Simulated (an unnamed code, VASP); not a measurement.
**One calculation of SiO2, two programs**

INCAR

```
PREC = Accurate ; ENCUT = 520
EDIFF = 1E-6 ; ISMEAR = 0
SIGMA = 0.02 ; LREAL = False
LASPH = True ; NELM = 100
ALGO = Normal ; ISIF = 2
LWAVE = False ; LCHARG = False
GGA = PE ; NBANDS = 44
```

The input KPOINTS:

```
regular mesh
0
Gamma
  6 6 6
```

The input POSCAR:

```
SiO2
1.0
   -4.5052549898      4.5052549898      2.6365112355
    4.5052549898     -4.5052549898      2.6365112355
    4.2554801124      4.7550298672     -2.4903409805
Si O
4 8
Direct
    0.1725279097      0.1874462417      0.3538964647
    0.8301639374      0.1839702963      0.0149101736
    0.1698360626      0.8160297037     -0.0149101736
    0.8274720903      0.8125537583      0.6461035353
    0.5000000000      0.5000000000      0.5000000000
    0.0000000000      0.5000000000      0.0000000000
    0.5000000000      0.0000000000      0.0000000000
    0.0000000000      0.0000000000      0.5000000000
    0.0017833668      0.2384047340      0.2364647481
    0.8168626635     -0.0032630609      0.8201519543
    0.1831373365      0.0032630609      0.1798480457
   -0.0017833668      0.7615952660      0.7635352519
```

Input for the unnamed code:

```yaml
crystal:
  lattice:
    - [-4.5052549898, 4.5052549898, 2.6365112355]
    - [4.5052549898, -4.5052549898, 2.6365112355]
    - [4.2554801124, 4.7550298672, -2.4903409805]
  atoms:
    - { symbol: Si, position: [0.1725279097, 0.1874462417, 0.3538964647] }
    - { symbol: Si, position: [0.8301639374, 0.1839702963, 0.0149101736] }
    - { symbol: Si, position: [0.1698360626, 0.8160297037, -0.0149101736] }
    - { symbol: Si, position: [0.8274720903, 0.8125537583, 0.6461035353] }
    - { symbol: O, position: [0.5, 0.5, 0.5] }
    - { symbol: O, position: [0.0, 0.5, 0.0] }
    - { symbol: O, position: [0.5, 0.0, 0.0] }
    - { symbol: O, position: [0.0, 0.0, 0.5] }
    - { symbol: O, position: [0.0017833668, 0.238404734, 0.2364647481] }
    - { symbol: O, position: [0.8168626635, -0.0032630609, 0.8201519543] }
    - { symbol: O, position: [0.1831373365, 0.0032630609, 0.1798480457] }
    - { symbol: O, position: [-0.0017833668, 0.761595266, 0.7635352519] }
basis:
  ecutwfc: 420
kpoints:
  mp_grid: { grid: [6, 6, 6] }
  band_path: { path: [VBM, CBM], npoints: 2 }
hamiltonian:
  xc: pbe
scf:
  occupations: { method: gaussian, width: 0.02 }
output:
  forces: true
  stress: true
  eigenvalues: true
checkpoint:
  read: start.run
  write: ck
  compress: false
  write_wavefunctions: false
  write_every: 100000
```

Alike in both runs: task single point; functional PBE; k mesh 6 × 6 × 6; occupations gaussian, width 0.02 eV; no spin polarisation.

```csv
,VASP,unnamed code
version,VASP 6.6.1,unnamed code
potentials or method,"VASP PAW PBE potentials, release 64 (Si, O), cutoff 520 eV","scalar-relativistic, plane waves, PAW"
valence electrons in the cell,64,64
```

|  | VASP | unnamed code | unnamed code less VASP |
| --- | --- | --- | --- |
| gap on the k mesh at the Fermi level (eV) | 5.29 | 5.30 | +0.002 |
| least direct gap on the mesh (eV) | 5.31 | 5.31 | +0.003 |
| pressure (GPa) | -1.5 | -1.5 | -0.03 |
| traceless stress, the component that is largest in VASP (GPa) | -1.32 | -1.35 | -0.034 |
| rms of the force components (eV/Å) | 0.009 | 0.000 | -0.0083 |

Atom by atom the forces differ by 0.009 eV/Å (rms over components).

Run times:

- unnamed code: 76 s of wall time on 2 threads of an Arm Neoverse V2, started by `dft run input.yaml --threads 2 --pin off --max-ram 5120MiB --backend cpu --events-out ev --progress --plain --runs-dir out`.

Each run was timed once on a shared host, so it is rough. A time includes anything else that the run computed. The unnamed code was a development build. These times show the scale of the cost.
